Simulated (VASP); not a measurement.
ZnO: single point with PBE+D3(BJ)

System: ZnO, a slab with vacuum.

```xyz
2
Lattice="3.2770 0.0000 0.0000 -1.6385 2.8380 0.0000 0.0000 0.0000 28.0000" Properties=species:S:1:pos:R:3 pbc="T T T"
Zn    0.0000    1.8920   14.5000
O     1.6385    0.9460   13.5000
```

```json
{
 "Program": "VASP 6.6.1",
 "Task": "single point",
 "Functional": "PBE",
 "Dispersion": "D3(BJ)",
 "Potentials or basis": "VASP PAW PBE potentials, release 64 (Zn, O)",
 "Cutoff": "520 eV",
 "k mesh": "9 × 9 × 1",
 "Occupations": "gaussian, width 0.02 eV",
 "Spin": "no spin polarisation",
 "Dipole correction": "yes",
 "Further INCAR settings": "ALGO = Normal; EDIFF = 1e-06; NBANDS = 16; NELMDL = -8"
}
```

* Largest force: 3.920 eV/Å
* Band gap on the k mesh: 0.40 eV
* Dispersion energy per atom: -0.079 eV

Forces in eV/Å, atoms in the order of the input:
```
Zn   0.000  0.000 -3.920
O    0.000  0.000  3.920
```

Levels at points of the mesh, in eV from the valence-band top:
| k point | band 7 | band 8 | band 9 | band 10 | band 11 | band 12 |
| --- | --- | --- | --- | --- | --- | --- |
| (0.00, 0.00, 0.00) | -3.35 | 0.00 | 0.00 | 0.40 | 3.17 | 3.72 |

It took 67 s on 1 thread of Intel Xeon 8481C, with other jobs on the host, peak memory 0.36 GiB.

Caveat: semilocal functionals underestimate gaps, and a narrow one can read as zero.
